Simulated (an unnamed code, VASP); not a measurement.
Te2Mo in VASP and in the unnamed code

```
Te Mo
1.0
     3.56565    0.00000    0.00000
    -1.78283    3.08795    0.00000
     0.00000    0.00000   14.64778
Te Mo
4 2
Cartesian
  0.0000 2.0586 9.1962
  1.7828 1.0293 1.8723
  1.7828 1.0293 5.4516
  0.0000 2.0586 12.7755
  0.0000 2.0586 3.6619
  1.7828 1.0293 10.9858
```

Alike in both runs: task relaxation of cell and atoms; functional LDA; k mesh 9 × 9 × 2; no spin polarisation.

```csv
,VASP,unnamed code
version,VASP 6.6.1,unnamed code
potentials or method,"VASP PAW LDA potentials, release 64 (Te, Mo_sv)",plane-wave PAW DFT
plane-wave cutoff (eV),600,420
occupations,"gaussian, width 0.01 eV",fixed
valence electrons in the cell,52,92
```

VASP gave:

```
relaxed volume (Å³/atom)                                                      : 24.00
relaxed length of the cell vector where the two differ most in proportion (Å) : 3.474
```

What did the unnamed code give for the same quantities?

Relaxed volume (Å³/atom): 23.98; relaxed length of the cell vector where the two differ most in proportion (Å): 3.473.

The unnamed code warns that its potentials were made for another functional, while VASP's fit it. LDA's correlation is that of Perdew and Zunger in VASP and of Perdew and Wang (1992) in the unnamed code. VASP's potentials hold 52 valence electrons a cell and the unnamed code's 92, so a difference there can come from the potentials and not from the codes.

Neither program's run includes spin-orbit coupling.

Time and hardware:

- unnamed code: 9.2 s of wall time on 8 threads of an Intel Xeon Platinum 8488C (Sapphire Rapids), started by `dft run input.yaml --threads 8 --pin off --max-ram 18841MiB --backend cpu --events-out ev --progress --plain --runs-dir out`.

Each time is that of a single run on a host shared with other jobs, which can slow it. The unnamed code's time covers its whole relaxation, of 7 steps. The unnamed code was a development build. These times show the scale of the cost.
